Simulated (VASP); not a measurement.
# MgSe (R3m) in VASP: a series of runs, part 2 of 2

VASP 6.6.1. Earlier steps stand in the parts before.

**3. Single point, PBE (epitaxial 111 strain -3.0%)**

Contents of INCAR:

```
SYSTEM = MgSe
  ALGO = Normal
  EDIFF = 1E-6
  ENCUT = 600
  GGA = PE
  GGA_COMPAT = .FALSE.
  ISIF = 2
  ISMEAR = 0
  LASPH = .TRUE.
  LCHARG = .TRUE.
  LELF = .TRUE.
  LREAL = .FALSE.
  LVHAR = .TRUE.
  LWAVE = .FALSE.
  NBANDS = 11
  NELM = 120
  PREC = Accurate
  SIGMA = 0.01
```

Contents of KPOINTS:

```
k-points
0
G
  4 4 4
  0 0 0
```

Contents of POSCAR:

```
MgSe
1.0
    0.1044980920      2.9888333336      2.9888333336
    2.9888333336      0.1044980920      2.9888333336
    2.9888333336      2.9888333336      0.1044980920
Mg Se
1 1
Direct
    0.0033613658      0.0033613658      0.0033613658
    0.2466386342      0.2466386342      0.2466386342
```

Potentials or basis: VASP PAW PBE potentials, release 64 (Mg, Se).

The run is started by

```
$ cat potpaw_PBE.64/Mg/POTCAR potpaw_PBE.64/Se/POTCAR > POTCAR
$ mpirun -np 1 vasp_std > vasp.out
```

OUTCAR:

```text
SYSTEM = MgSe
   EDIFF = 1E-6
   ENCUT = 600
   GGA = PE
   ISIF = 2
   ISMEAR = 0
   LASPH = .TRUE.
   LREAL = .FALSE.
   NELM = 120
   PREC = Accurate

 ion  position               nearest neighbor table
   1  0.003  0.003  0.003-   2 2.54   2 2.54   2 2.54   2 2.56
   2  0.247  0.247  0.247-   1 2.54   1 2.54   1 2.54   1 2.56

  LATTYP: Found a trigonal (rhomboedric) cell.
 ALAT       =     4.2281401636
 COS(alpha) =     0.5346360672

  Lattice vectors:

 A1 = (   0.1044980920,   2.9888333336,   2.9888333336)
 A2 = (   2.9888333336,   0.1044980920,   2.9888333336)
 A3 = (   2.9888333336,   2.9888333336,   0.1044980920)

Analysis of symmetry for initial positions (statically):
=====================================================================
 Subroutine PRICEL returns:
 Original cell was already a primitive cell.

 Routine SETGRP: Setting up the symmetry group for a
 trigonal (rhombohedral) supercell.

 Subroutine GETGRP returns: Found  6 space group operations
 (whereof  6 operations were pure point group operations)
 out of a pool of 12 trial point group operations.

The static configuration has the point symmetry C_3v.

Analysis of symmetry for dynamics (positions and initial velocities):
=====================================================================
 Subroutine PRICEL returns:
 Original cell was already a primitive cell.

 Routine SETGRP: Setting up the symmetry group for a
 trigonal (rhombohedral) supercell.

 Subroutine GETGRP returns: Found  6 space group operations
 (whereof  6 operations were pure point group operations)
 out of a pool of 12 trial point group operations.

The dynamic configuration has the point symmetry C_3v.

 Subroutine INISYM returns: Found  6 space group operations
 (whereof  6 operations are pure point group operations),
 and found     1 'primitive' translations

----------------------------------------------------------------------------------------

                                     Primitive cell

  volume of cell :      50.5999

  direct lattice vectors                    reciprocal lattice vectors
     0.104498092  2.988833334  2.988833334    -0.176328510  0.170371827  0.170371827
     2.988833334  0.104498092  2.988833334     0.170371827 -0.176328510  0.170371827
     2.988833334  2.988833334  0.104498092     0.170371827  0.170371827 -0.176328510

  length of vectors
     4.228140164  4.228140164  4.228140164     0.298571369  0.298571369  0.298571369

  position of ions in fractional coordinates (direct lattice)
     0.003361366  0.003361366  0.003361366
     0.246638634  0.246638634  0.246638634

  ion indices of the primitive-cell ions
   primitive index   ion index
                 1           1
                 2           2

----------------------------------------------------------------------------------------

 KPOINTS: k-points

Automatic generation of k-mesh.
 Grid dimensions read from file:
 generate k-points for:    4    4    4

 Generating k-lattice:

  Cartesian coordinates                     Fractional coordinates (reciprocal lattice)
    -0.044082127  0.042592957  0.042592957     0.250000000  0.000000000  0.000000000
[... 25 lines left out ...]
 -0.250000  0.250000  0.250000      6.000000
  0.500000  0.500000  0.250000      6.000000
 -0.250000  0.500000  0.250000      6.000000
  0.500000  0.500000  0.500000      1.000000
   k-points           NKPTS =     13   k-points in BZ     NKDIM =     13   number of bands    NBANDS=     11
   number of dos      NEDOS =    301   number of ions     NIONS =      2
   total plane-waves  NPLWV =  46656
   dimension x,y,z NGX =    36 NGY =   36 NGZ =   36
   dimension x,y,z NGXF=    72 NGYF=   72 NGZF=   72
   ions per type =               1   1
   NGX,Y,Z   is equivalent  to a cutoff of  14.15, 14.15, 14.15 a.u.
   NGXF,Y,Z  is equivalent  to a cutoff of  28.31, 28.31, 28.31 a.u.
 SYSTEM =  MgSe
   PREC   = accura    normal or accurate (medium, high low for compatibility)
   ISTART =      0    job   : 0-new  1-cont  2-samecut
   ICHARG =      2    charge: 1-file 2-atom 10-const
   ISPIN  =      1    spin polarized calculation?
   LNONCOLLINEAR =      F non collinear calculations
   LSORBIT =      F    spin-orbit coupling
   LASPH  =      T    aspherical Exc in radial PAW
   ENCUT  =  600.0 eV  44.10 Ry    6.64 a.u.   8.44  8.44  8.44*2*pi/ulx,y,z
   NELM   =    120;   NELMIN=  2; NELMDL= -5     # of ELM steps
   EDIFF  = 0.1E-05   stopping-criterion for ELM
   LREAL  =      F    real-space projection
   EDIFFG = 0.1E-04   stopping-criterion for IOM
   NSW    =      0    number of steps for IOM
   IBRION =     -1    ionic relax: 0-MD 1-quasi-New 2-CG
   NFREE  =      0    steps in history (QN), initial steepest desc. (CG)
   ISIF   =      2    stress and relaxation
   ISYM   =      2    0-nonsym 1-usesym 2-fastsym
   POTIM  = 0.5000    time-step for ionic-motion
   TEBEG  =    0.0;   TEEND  =   0.0 temperature during run
   PSTRESS=    0.0 pullay stress
   NELECT =       8.0000    total number of electrons
   NUPDOWN=      -1.0000    fix difference up-down
   EMIN   =  10.00;   EMAX   =-10.00  energy-range for DOS
   EFERMI =   0.00;   METHOD = LEGACY
   ISMEAR =     0;   SIGMA  =   0.01  broadening in eV -4-tet -1-fermi 0-gaus
   EFERMI_NEDOS =   21; number of points for ismear=-14 and -15
   IALGO  =     38    algorithm
   IMIX   =      4    mixing-type and parameters
     AMIX     =   0.40;   BMIX     =  1.00
     AMIX_MAG =   1.60;   BMIX_MAG =  1.00
  volume/ion in A,a.u.               =      25.30       170.73
  Fermi-wavevector in a.u.,A,eV,Ry     =   0.885228  1.672838 10.661905  0.783628
  Thomas-Fermi vector in A             =   2.006233
   LORBIT       =      0    0 simple, 1 ext, 2 COOP (PROOUT), +10 PAW based schemes
   GGA     = PE    functional components
   LHFCALC =     F    Hartree Fock is set to
   AEXX    =    0.0000 exact exchange contribution
   IVDW    =     0    specifies the selected vdW correction
   LEPSILON=     F    determine dielectric tensor
   LRPA    =     F    only Hartree local field effects (RPA)
 non-spin polarized calculation
 Gauss-broadening in eV      SIGMA  =   0.01
  energy-cutoff  :      600.00
  volume of cell :       50.60
 maximum number of plane-waves:      1722
 NGX is ok and might be reduce to    36
   NGX = 17   NGY = 17   NGZ = 17

 number of electron       8.0000000 magnetization

 Free energy of the ion-electron system (eV)
  ---------------------------------------------------
  ext. energy  EPLUGINS =         0.00000000
  ---------------------------------------------------
  free energy    TOTEN  =        -7.45232524 eV

  energy without entropy =       -7.45232524  energy(sigma->0) =       -7.45232524

 E-fermi :   1.1064     XC(G=0):  -8.3241

 val. band max:        1.0503557005   @ k =   0.0000   0.0000   0.0000
 cond. band min:       3.6765223293   @ k =   0.0000   0.0000   0.0000
 fundamental gap:      2.6261666289
 Fermi energy:         1.1063674431

 k-point     1 :       0.0000    0.0000    0.0000
  band No.  band energies     occupation
      1     -10.8011      2.00000
      2       0.6846      2.00000
      3       1.0504      2.00000
      4       1.0504      2.00000
      5       3.6765      0.00000
      6       7.7336      0.00000
      7       8.3523      0.00000
      8       8.3523      0.00000
      9      11.3073      0.00000
     10      11.3073      0.00000
     11      12.8346      0.00000
[... 155 lines left out ...]
 k-point    13 :       0.5000    0.5000    0.5000
  band No.  band energies     occupation
      1     -10.2623      2.00000
      2      -2.5322      2.00000
      3       0.7355      2.00000
      4       0.7355      2.00000
      5       5.5124      0.00000
      6       8.1880      0.00000
      7       8.1880      0.00000
      8       9.2274      0.00000
      9      12.6769      0.00000
     10      13.6024      0.00000
     11      13.6024      0.00000

------------------------ aborting loop because EDIFF is reached ----------------------------------------

  FORCE on cell =-STRESS in cart. coord.  units (eV):
  Direction    XX          YY          ZZ          XY          YZ          ZX
  --------------------------------------------------------------------------------------
  -------------------------------------------------------------------------------------
  Total        1.0107647      1.0107647      1.0107647     -0.2889534     -0.2889534     -0.2889534
  in kB       32.0044969     32.0044969     32.0044969     -9.1493168     -9.1493168     -9.1493168
  external PRESSURE =      32.0044969 kB  Pullay stress =       0.0000000 kB

 VOLUME and BASIS-vectors are now :
 -----------------------------------------------------------------------------
  energy-cutoff  :      600.00
  volume of cell :       50.60
      direct lattice vectors                 reciprocal lattice vectors
     0.104498092  2.988833334  2.988833334    -0.176328510  0.170371827  0.170371827
     2.988833334  0.104498092  2.988833334     0.170371827 -0.176328510  0.170371827
     2.988833334  2.988833334  0.104498092     0.170371827  0.170371827 -0.176328510

 POSITION                                       TOTAL-FORCE (eV/Angst)
 -----------------------------------------------------------------------------------
      0.02044      0.02044      0.02044         0.003068      0.003068      0.003068
      1.50010      1.50010      1.50010        -0.003068     -0.003068     -0.003068
 -----------------------------------------------------------------------------------
    total drift:                               -0.000070     -0.000070     -0.000070

  FREE ENERGIE OF THE ION-ELECTRON SYSTEM (eV)
  ---------------------------------------------------
  free  energy   TOTEN  =        -7.4523252355 eV

  energy  without entropy=       -7.4523252355  energy(sigma->0) =       -7.45232524
```

Run time: 6.8 s. Hardware: 1 thread of Intel Xeon 6975P-C (Granite Rapids), shared host; peak memory 0.2 GiB.

What came out:

* Free energy: -7.4523 eV
* Pressure: 3.2 GPa
* Largest force: 0.005 eV/Å
* Band gap on the k mesh: 2.63 eV, direct

Forces in eV/Å, atoms in the order of the input:
```
Mg   0.003  0.003  0.003
Se  -0.003 -0.003 -0.003
```

Levels at points of the mesh, in eV from the valence-band top:
```tsv
k point	band 1	band 2	band 3	band 4	band 5	band 6	band 7	band 8	band 9
(0.00, 0.00, 0.00)	-11.85	-0.37	0.00	0.00	2.63	6.68	7.30	7.30	10.26
(0.50, 0.00, 0.00)	-11.21	-3.44	-0.66	-0.46	4.11	6.60	6.91	8.14	11.67
(0.50, 0.50, 0.00)	-11.04	-3.18	-1.44	-1.12	3.22	4.83	10.66	11.40	11.65
(0.50, 0.50, 0.50)	-11.31	-3.58	-0.31	-0.31	4.46	7.14	7.14	8.18	11.63
```

Caveat: the k points lie up to 0.47 Å⁻¹ apart; the cell differs from its parent crystal (epitaxial 111 strain -3.0%).

**4. Single point, PBE (epitaxial 111 strain +3.0%)**

Contents of INCAR:

```
SYSTEM = MgSe
PREC     = Accurate       ! precision mode
ENCUT    = 600            ! plane-wave cutoff, eV
EDIFF    = 1E-6           ! SCF threshold, eV
ISMEAR   = 0              ! smearing method
SIGMA    = 0.01           ! smearing width, eV
LREAL    = .False.        ! projectors in reciprocal space
LASPH    = .True.         ! aspherical terms in the spheres
NELM     = 120            ! most SCF steps
ALGO     = Normal         ! electronic algorithm
ISIF     = 2              ! what is computed and relaxed
LWAVE    = .False.        ! write WAVECAR
LCHARG   = .False.        ! write CHGCAR
GGA      = PE             ! functional
NBANDS   = 11             ! bands
GGA_COMPAT= .False.
```

Contents of KPOINTS:

```
Automatic mesh
0
Gamma
  4 4 4
  0 0 0
```

Contents of POSCAR:

```
MgSe
1.0
   -0.1032963319      2.9594513989      2.9594513989
    2.9594513989     -0.1032963319      2.9594513989
    2.9594513989      2.9594513989     -0.1032963319
Mg Se
1 1
Direct
   -0.0031018171     -0.0031018171     -0.0031018171
    0.2531018171      0.2531018171      0.2531018171
```

The run is started by

```
$ cat potpaw_PBE.64/Mg/POTCAR potpaw_PBE.64/Se/POTCAR > POTCAR
$ mpirun -np 1 vasp_std > vasp.out
```

Run time: 5.9 s. Hardware: 1 thread of Intel Xeon 6975P-C (Granite Rapids), shared host; peak memory 0.2 GiB.

The run converged. Its results:

| Item | Value |
| --- | --- |
| Free energy | -7.4839 eV |
| Pressure | -0.6 GPa |
| Largest force | 0.014 eV/Å |
| Band gap on the k mesh | 2.27 eV, direct |

Forces on the atoms (eV/Å):
```
Mg  -0.008 -0.008 -0.008
Se   0.008  0.008  0.008
```

Stress tensor (GPa, compression positive):
```
-0.55  0.83  0.83
 0.83 -0.55  0.83
 0.83  0.83 -0.55
```

Levels at points of the mesh, in eV from the valence-band top:
```
           k point  band 1  band 2  band 3  band 4  band 5  band 6  band 7  band 8  band 9
(0.00, 0.00, 0.00)  -11.66   -0.26   -0.26    0.00    2.27    6.63    6.63    7.28   10.02
(0.50, 0.00, 0.00)  -11.17   -3.29   -0.54   -0.40    3.98    6.63    6.92    7.83   11.10
(0.50, 0.50, 0.00)  -10.98   -3.01   -1.37   -1.09    3.25    4.68   10.02   10.73   11.02
(0.50, 0.50, 0.50)  -11.09   -3.17   -0.68   -0.68    3.70    6.43    6.43    7.80   11.23
```

Caveat: the k points lie up to 0.45 Å⁻¹ apart; the cell differs from its parent crystal (epitaxial 111 strain +3.0%).

**5. The runs side by side**

```csv
cell,gap on the mesh (eV),pressure (GPa),largest force (eV/Å)
"a = 4.236 Å, angles 56.9°, 2 atoms",2.59,3.9,0.02
"a = 4.228 Å, angles 57.7°, 2 atoms",2.63,3.2,0.01
"a = 4.187 Å, angles 62.3°, 2 atoms",2.27,-0.6,0.01
```

Alike in all rows: task single point; level PBE; potentials or basis VASP PAW PBE potentials, release 64 (Mg, Se); no spin polarisation; k mesh 4 × 4 × 4; cutoff (eV) 600; smearing gaussian 0.01 eV.

Caveats: all runs use coarse meshes.

Total energies depend on the potentials used, so only differences within one code and one set of settings carry meaning.
